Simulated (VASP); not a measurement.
# Ca8O in VASP: a series of runs

Runs on Ca8O. Level: PBE. Tasks: single point.

All numbers are computed with VASP 6.6.1; they aren't measurements. Logs are shortened: lines on timing, memory, paths and dates and some standing lists are left out, and cuts for length are marked.

### Step 1. The cell of the first run

The cell holds a slab with vacuum, 9 atoms: a = 7.813 Å, b = 7.813 Å, c = 18.109 Å, α = 90.00°, β = 90.00°, γ = 90.00°.

### Step 2. Single point, PBE

The input, INCAR:

```
SYSTEM = Ca8O
  PREC = Accurate
  ENCUT = 520
  EDIFF = 1E-6
  ISMEAR = 0
  SIGMA = 0.1
  LREAL = .FALSE.
  LASPH = .TRUE.
  NELM = 80
  ALGO = Normal
  ISIF = 2
  LWAVE = .FALSE.
  LCHARG = .FALSE.
  LDIPOL = .TRUE.
  IDIPOL = 3
  DIPOL = 0.5 0.5 0.313
  GGA = PE
  NBANDS = 53
```

The input, KPOINTS:

```
Automatic mesh
0
G
  4 4 1
  0 0 0
```

The input, POSCAR:

```
Ca8O
1.0
    7.8132359319      0.0000000000      0.0000000000
    0.0000000000      7.8132359319      0.0000000000
    0.0000000000      0.0000000000     18.1093934181
Ca O
8 1
Direct
    0.2500000000      0.2500000000      0.2208798444
    0.2500000000      0.7500000000      0.2208798444
    0.7500000000      0.2500000000      0.2208798444
    0.7500000000      0.7500000000      0.2208798444
    0.0000000000      0.0000000000      0.3649704474
    0.0000000000      0.5000000000      0.3649704474
    0.5000000000      0.0000000000      0.3649704474
    0.5000000000      0.5000000000      0.3649704474
    0.0000000000      0.0000000000      0.4704110285
```

Potentials or basis: VASP PAW PBE potentials, release 64 (Ca_sv, O).

On the command line:

```
$ cat potpaw_PBE.64/Ca_sv/POTCAR potpaw_PBE.64/O/POTCAR > POTCAR
$ mpirun -np 1 vasp_std > vasp.out
```

OUTCAR:

```text
SYSTEM = Ca8O
   PREC = Accurate
   ENCUT = 520
   EDIFF = 1E-6
   ISMEAR = 0
   LREAL = .FALSE.
   LASPH = .TRUE.
   NELM = 80
   ISIF = 2
   GGA = PE

 ion  position               nearest neighbor table
   1  0.250  0.250  0.221-
   2  0.250  0.750  0.221-
   3  0.750  0.250  0.221-
   4  0.750  0.750  0.221-
   5  0.000  0.000  0.365-   9 1.91
   6  0.000  0.500  0.365-
   7  0.500  0.000  0.365-
   8  0.500  0.500  0.365-
   9  0.000  0.000  0.470-   5 1.91

  LATTYP: Found a simple tetragonal cell.
 ALAT       =     7.8132359319
 C/A-ratio  =     2.3177840239

  Lattice vectors:

 A1 = (   7.8132359319,   0.0000000000,   0.0000000000)
 A2 = (   0.0000000000,   7.8132359319,   0.0000000000)
 A3 = (   0.0000000000,   0.0000000000,  18.1093934181)

Analysis of symmetry for initial positions (statically):
=====================================================================
 Subroutine PRICEL returns:
 Original cell was already a primitive cell.

 Routine SETGRP: Setting up the symmetry group for a
 simple tetragonal supercell.

 Subroutine GETGRP returns: Found  8 space group operations
 (whereof  8 operations were pure point group operations)
 out of a pool of 16 trial point group operations.

The static configuration has the point symmetry C_4v.

Analysis of symmetry for dynamics (positions and initial velocities):
=====================================================================
 Subroutine PRICEL returns:
 Original cell was already a primitive cell.

 Routine SETGRP: Setting up the symmetry group for a
 simple tetragonal supercell.

 Subroutine GETGRP returns: Found  8 space group operations
 (whereof  8 operations were pure point group operations)
 out of a pool of 16 trial point group operations.

The dynamic configuration has the point symmetry C_4v.

 Subroutine INISYM returns: Found  8 space group operations
 (whereof  8 operations are pure point group operations),
 and found     1 'primitive' translations

----------------------------------------------------------------------------------------
[... 93 lines left out ...]
   NFREE  =      0    steps in history (QN), initial steepest desc. (CG)
   ISIF   =      2    stress and relaxation
   ISYM   =      2    0-nonsym 1-usesym 2-fastsym
   POTIM  = 0.5000    time-step for ionic-motion
   TEBEG  =    0.0;   TEEND  =   0.0 temperature during run
   PSTRESS=    0.0 pullay stress
   NELECT =      86.0000    total number of electrons
   NUPDOWN=      -1.0000    fix difference up-down
   EMIN   =  10.00;   EMAX   =-10.00  energy-range for DOS
   EFERMI =   0.00;   METHOD = LEGACY
   ISMEAR =     0;   SIGMA  =   0.10  broadening in eV -4-tet -1-fermi 0-gaus
   EFERMI_NEDOS =   21; number of points for ismear=-14 and -15
   IALGO  =     38    algorithm
   IMIX   =      4    mixing-type and parameters
     AMIX     =   0.40;   BMIX     =  1.00
     AMIX_MAG =   1.60;   BMIX_MAG =  1.00
  volume/ion in A,a.u.               =     122.84       828.93
  Fermi-wavevector in a.u.,A,eV,Ry     =   0.698853  1.320640  6.645021  0.488395
  Thomas-Fermi vector in A             =   1.782571
   LORBIT       =      0    0 simple, 1 ext, 2 COOP (PROOUT), +10 PAW based schemes
   GGA     = PE    functional components
   LHFCALC =     F    Hartree Fock is set to
   AEXX    =    0.0000 exact exchange contribution
   IVDW    =     0    specifies the selected vdW correction
   LEPSILON=     F    determine dielectric tensor
   LRPA    =     F    only Hartree local field effects (RPA)
 non-spin polarized calculation
 Gauss-broadening in eV      SIGMA  =   0.10
  energy-cutoff  :      520.00
  volume of cell :     1105.52
 maximum number of plane-waves:     29798
 NGX is ok and might be reduce to    60

 number of electron      86.0000027 magnetization

 dipolmoment           0.000000      0.000000      0.558247 electrons x Angstroem

 Free energy of the ion-electron system (eV)
  ---------------------------------------------------
  ext. energy  EPLUGINS =         0.00000000
  ---------------------------------------------------
  free energy    TOTEN  =       -18.19220459 eV

  energy without entropy =      -18.13401486  energy(sigma->0) =      -18.16310973

 E-fermi :  -1.7967     XC(G=0):  -3.2794

 val. band max:       -1.8138648112   @ k =   0.5000   0.5000   0.0000
 cond. band min:      -1.7478596969   @ k =   0.0000   0.0000   0.0000
 fundamental gap:      0.0660051142
 Fermi energy:        -1.7967033978

 k-point     1 :       0.0000    0.0000    0.0000
  band No.  band energies     occupation
      1     -44.3768      2.00000
      2     -44.3764      2.00000
      3     -44.2960      2.00000
      4     -44.2869      2.00000
      5     -44.2837      2.00000
      6     -44.2837      2.00000
[... 325 lines left out ...]
     52      -0.7699      0.00000
     53      -0.7615      0.00000

------------------------ aborting loop because EDIFF is reached ----------------------------------------

 vacuum level on the upper side and lower side of the slab       (xc-potential included)         0.699        -0.981

  FORCE on cell =-STRESS in cart. coord.  units (eV):
  Direction    XX          YY          ZZ          XY          YZ          ZX
  --------------------------------------------------------------------------------------
  -------------------------------------------------------------------------------------
  Total       -2.3077885     -2.3077885      1.6489195      0.0000000      0.0000000      0.0000000
  in kB       -3.3445739     -3.3445739      2.3897048      0.0000000      0.0000000      0.0000000
  external PRESSURE =      -1.4331477 kB  Pullay stress =       0.0000000 kB

 VOLUME and BASIS-vectors are now :
 -----------------------------------------------------------------------------
  energy-cutoff  :      520.00
  volume of cell :     1105.52
      direct lattice vectors                 reciprocal lattice vectors
     7.813235932  0.000000000  0.000000000     0.127987944  0.000000000  0.000000000
     0.000000000  7.813235932  0.000000000     0.000000000  0.127987944  0.000000000
     0.000000000  0.000000000 18.109393418     0.000000000  0.000000000  0.055219961

 POSITION                                       TOTAL-FORCE (eV/Angst)
 -----------------------------------------------------------------------------------
      1.95331      1.95331      4.00000         0.049067      0.049067     -0.133652
      1.95331      5.85993      4.00000         0.049067     -0.049067     -0.133652
      5.85993      1.95331      4.00000        -0.049067      0.049067     -0.133652
      5.85993      5.85993      4.00000        -0.049067     -0.049067     -0.133652
      0.00000      0.00000      6.60939         0.000000     -0.000000     -0.281785
      0.00000      3.90662      6.60939         0.000000     -0.000000      0.358797
      3.90662      0.00000      6.60939         0.000000     -0.000000      0.358797
      3.90662      3.90662      6.60939         0.000000     -0.000000     -0.062931
      0.00000      0.00000      8.51886         0.000000     -0.000000      0.161731
 -----------------------------------------------------------------------------------
    total drift:                                0.000000      0.000000      0.000153

  FREE ENERGIE OF THE ION-ELECTRON SYSTEM (eV)
  ---------------------------------------------------
  free  energy   TOTEN  =       -18.1922045949 eV

  energy  without entropy=      -18.1340148634  energy(sigma->0) =      -18.16310973

 vacuum level on the upper side and lower side of the slab         2.585         0.870
```

OSZICAR:

```text
N       E                     dE             d eps       ncg     rms          rms(c)
DAV:   1     0.633173236116E+03    0.63317E+03   -0.40510E+04   876   0.123E+03
DAV:   2     0.562414145608E+02   -0.57693E+03   -0.56745E+03   714   0.351E+02
DAV:   3    -0.152408747114E+02   -0.71482E+02   -0.70756E+02   931   0.675E+01
[... 19 lines left out ...]
DAV:  23    -0.181921820187E+02   -0.15639E-04   -0.12228E-06   528   0.292E-03    0.427E-03
DAV:  24    -0.181921958332E+02   -0.13815E-04   -0.10115E-06   464   0.231E-03    0.199E-03
DAV:  25    -0.181922024891E+02   -0.66558E-05   -0.61325E-07   456   0.167E-03    0.108E-03
DAV:  26    -0.181922042194E+02   -0.17303E-05   -0.20397E-07   424   0.107E-03    0.196E-03
DAV:  27    -0.181922045949E+02   -0.37553E-06   -0.15814E-07   416   0.756E-04
   1 F= -.18192205E+02 E0= -.18163110E+02  d E =-.581897E-01
```

stdout:

```text
POSCAR found type information on POSCAR CaO
 POSCAR found :  2 types and       9 ions
 scaLAPACK will be used
 LDA part: xc-table for (Slater+PW92), standard interpolation
 POSCAR, INCAR and KPOINTS ok, starting setup
 FFT: planning ... GRIDC
 FFT: planning ... GRID_SOFT
 FFT: planning ... GRID
 WAVECAR not read
 entering main loop
```

It took 17 min on 1 thread of AMD EPYC 9R14 (Zen 4), shared host; peak memory 1 GiB.

Results:

| Property | Result |
| --- | --- |
| Free energy | -18.1922 eV |
| Largest force | 0.359 eV/Å |
| Band gap on the k mesh | zero (bands 43 and 44 overlap by 0.26 eV) |

Forces in eV/Å, atoms in the order of the input:
```
Ca   0.049  0.049 -0.134
Ca   0.049 -0.049 -0.134
Ca  -0.049  0.049 -0.134
Ca  -0.049 -0.049 -0.134
Ca   0.000  0.000 -0.282
Ca   0.000  0.000  0.359
Ca   0.000  0.000  0.359
Ca   0.000  0.000 -0.063
O    0.000  0.000  0.162
```

Levels at points of the mesh, in eV from the Fermi level:
```tsv
k point	band 39	band 40	band 41	band 42	band 43	band 44	band 45	band 46	band 47	band 48
(0.00, 0.00, 0.00)	-0.91	-0.71	-0.71	-0.40	0.05	0.08	0.39	0.41	0.51	0.51
(0.50, 0.00, 0.00)	-0.66	-0.61	-0.61	-0.52	-0.50	-0.14	0.41	0.49	0.63	0.63
(0.50, 0.50, 0.00)	-0.79	-0.42	-0.39	-0.16	-0.16	-0.02	0.57	0.70	0.70	0.75
```

### Step 3. Single point, PBE

The input, INCAR:

```
PREC = Accurate ; ENCUT = 520
EDIFF = 1E-6 ; ISMEAR = 0
SIGMA = 0.1 ; LREAL = False
LASPH = True ; NELM = 80
ALGO = Normal ; ISIF = 2
LWAVE = False ; LCHARG = True
LDIPOL = True ; IDIPOL = 3
DIPOL = 0.5 0.5 0.298 ; GGA = PE
LELF = True ; LVHAR = True
LVACPOTAV = True ; NBANDS = 53
```

The input, KPOINTS:

```
regular mesh
0
Gamma
  4 4 1
```

Changes to POSCAR since step 2:

```diff
@@ -16,2 +16,2 @@
     0.5000000000      0.5000000000      0.3649704474
-    0.0000000000      0.0000000000      0.4704110285
+    0.2500000000      0.2500000000      0.3427930483
```

Potentials or basis: VASP PAW PBE potentials, release 64 (Ca_sv, O).

On the command line:

```
$ cat potpaw_PBE.64/Ca_sv/POTCAR potpaw_PBE.64/O/POTCAR > POTCAR
$ mpirun -np 1 vasp_std > vasp.out
```

Run time: 17 min. Hardware: 1 thread of AMD EPYC 9R14 (Zen 4), shared host; peak memory 1 GiB.

Results (log left out):

```yaml
Free_energy: -21.5005 eV
Largest_force: 0.838 eV/Å
Band_gap_on_the_k_mesh: zero (bands 43 and 44 overlap by 0.06 eV)
```

Forces in eV/Å, atoms in the order of the input:
```
Ca   0.000  0.000  0.781
Ca   0.000  0.000 -0.184
Ca   0.000  0.000 -0.184
Ca   0.000  0.000  0.028
Ca   0.586  0.586 -0.122
Ca   0.586 -0.586 -0.122
Ca  -0.586  0.586 -0.122
Ca  -0.586 -0.586 -0.122
O    0.000  0.000  0.049
```

Levels at points of the mesh, in eV from the Fermi level:
```
           k point  band 41  band 42  band 43  band 44  band 45  band 46
(0.00, 0.00, 0.00)    -0.71    -0.70    -0.05     0.16     0.34     0.41
(0.50, 0.00, 0.00)    -0.63    -0.58    -0.16     0.01     0.48     0.49
(0.50, 0.50, 0.00)    -0.50    -0.48    -0.48     0.28     0.60     0.69
```

The gap in the log of VASP goes by the Fermi energy; the results here count the filled bands.